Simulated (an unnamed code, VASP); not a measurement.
CdHg3Se4: VASP beside the unnamed code

The input INCAR:

```
SYSTEM = CdHg3Se4
ALGO     = Normal         ! electronic algorithm
EDIFF    = 1E-7           ! SCF threshold, eV
EDIFFG   = -0.04          ! ionic threshold
ENCUT    = 600            ! plane-wave cutoff, eV
GGA      = PE             ! functional
IBRION   = 2              ! ionic algorithm
ISIF     = 3              ! what is computed and relaxed
ISMEAR   = 0              ! smearing method
LASPH    = .True.         ! aspherical terms in the spheres
LCHARG   = .False.        ! write CHGCAR
LREAL    = .False.        ! projectors in reciprocal space
LWAVE    = .False.        ! write WAVECAR
NELM     = 80             ! most SCF steps
NSW      = 90             ! ionic steps
PREC     = Accurate       ! precision mode
SIGMA    = 0.1            ! smearing width, eV
```

Contents of KPOINTS:

```
k-points
0
Gamma
  4 4 4
  0 0 0
```

The input POSCAR:

```
CdHg3Se4
1.0
    4.2565572000      0.0000000000      0.0000000000
    0.0000000000      4.2565572000      6.0196809300
    0.0000000000     -4.2565572000      6.0196809300
Cd Hg Se
1 3 4
Direct
    0.5000000000      0.5000000000      0.5000000000
    0.0000000000      0.5000000000      0.0000000000
    0.0000000000      0.0000000000      0.5000000000
    0.5000000000      0.0000000000      0.0000000000
    0.0000000000      0.8750000000      0.8750000000
    0.0000000000      0.3750000000      0.3750000000
    0.5000000000      0.3750000000      0.8750000000
    0.5000000000      0.8750000000      0.3750000000
```

Input for the unnamed code:

```yaml
crystal:
  lattice:
    - [4.2565572, 0.0, 0.0]
    - [0.0, 4.2565572, 6.01968093]
    - [0.0, -4.2565572, 6.01968093]
  atoms:
    - { symbol: Cd, position: [0.5, 0.5, 0.5] }
    - { symbol: Hg, position: [0.0, 0.5, 0.0] }
    - { symbol: Hg, position: [0.0, 0.0, 0.5] }
    - { symbol: Hg, position: [0.5, 0.0, 0.0] }
    - { symbol: Se, position: [0.0, 0.875, 0.875] }
    - { symbol: Se, position: [0.0, 0.375, 0.375] }
    - { symbol: Se, position: [0.5, 0.375, 0.875] }
    - { symbol: Se, position: [0.5, 0.875, 0.375] }
basis:
  ecutwfc: 420
kpoints:
  mp_grid: { grid: [4, 4, 4] }
hamiltonian:
  xc: pbe
scf:
  occupations: { method: gaussian, width: 0.1 }
  lower_state_search: "off"
output:
  forces: true
  stress: true
  eigenvalues: true
relax:
  adjacent_minimum: "off"
  f_tol: 0.04
  max_steps: 70
  cell: { stress_tol: 0.4 }
```

Alike in both runs: task relaxation of cell and atoms; functional PBE; k mesh 4 × 4 × 4; occupations gaussian, width 0.1 eV; no spin polarisation.

|  | VASP | unnamed code |
| --- | --- | --- |
| version | VASP 6.6.1 | unnamed code |
| potentials or method | VASP PAW PBE potentials, release 64 (Cd, Hg, Se) | scalar-relativistic, plane waves, PAW |
| plane-wave cutoff (eV) | 600 | 420 |
| valence electrons in the cell | 72 | 144 |

|  | VASP | unnamed code | unnamed code less VASP |
| --- | --- | --- | --- |
| gap on the k mesh at the Fermi level, each at its own relaxed structure (eV) | none | none | - |
| relaxed volume (Å³/atom) | 30.66 | 30.65 | -0.011 |
| relaxed length of the cell vector where the two differ most in proportion (Å) | 7.652 | 7.649 | -0.0032 |

A gap of «none» marks a metal or a gap that the smearing closes. VASP's potentials hold 72 valence electrons a cell and the unnamed code's 144, so a difference there can come from the potentials and not from the codes.

The k mesh is coarse, so the values compare programs but aren't converged. Neither program's run includes spin-orbit coupling.

Run times:

- unnamed code: 111 s of wall time on 1 thread of an Intel Xeon 6975P-C (Granite Rapids), started by `dft run input.yaml --threads 1 --pin off --max-ram 2560MiB --backend cpu --events-out ev --progress --plain --runs-dir out`.

Each time is that of a single run on a host shared with other jobs, which can slow it. The unnamed code's time covers its whole relaxation, of 4 steps. The unnamed code was a development build.
